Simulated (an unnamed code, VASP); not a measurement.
TaNb2O5 in VASP and in the unnamed code

```
CELL_PARAMETERS angstrom
3.73234 0.00000 0.00000
-1.86617 3.23231 0.00000
0.00000 0.00000 10.06990
ATOMIC_POSITIONS crystal
Ta 0.00000 0.00000 0.50000
Nb 0.00000 0.00000 0.17504
Nb 0.00000 0.00000 0.82496
O 0.33333 0.66667 0.50000
O 0.66667 0.33333 0.50000
O 0.33333 0.66667 0.00000
O 0.66667 0.33333 0.00000
O 0.00000 0.00000 0.00000
```

Alike in both runs: functional PBE; k mesh 4 × 4 × 2; occupations gaussian, width 0.15 eV; no spin polarisation.

The unnamed code relaxed the structure, and its values are those at the end. VASP's run is a single point on that final structure, the one shown.

```csv
,VASP,unnamed code
version,VASP 6.6.1,unnamed code
potentials or method,"VASP PAW PBE potentials, release 64 (Ta_sv_GW, Nb_sv, O)","scalar-relativistic, plane waves, PAW"
plane-wave cutoff (eV),700,420
valence electrons in the cell,69,69
```

VASP gave:

* gap on the k mesh at the Fermi level (eV): none
* pressure (GPa): -0.3

Task: Which values does the unnamed code return?

Result: gap on the k mesh at the Fermi level (eV): none; pressure (GPa): 0.1.

A gap of «none» marks a metal or a gap that the smearing closes.

The k mesh is coarse, so the values compare programs but aren't converged. Neither program's run includes spin-orbit coupling.

Run times:

- unnamed code: 34 s of wall time on 1 thread of an Intel Xeon at 2.7 GHz, started by `dft run input.yaml --threads 1 --pin off --max-ram 2560MiB --backend cpu --events-out ev --progress --plain --runs-dir out`.

Each run was timed once on a shared host, so it is rough. The unnamed code's time covers its whole relaxation, of 10 steps. The unnamed code was a development build. These times show the scale of the cost.
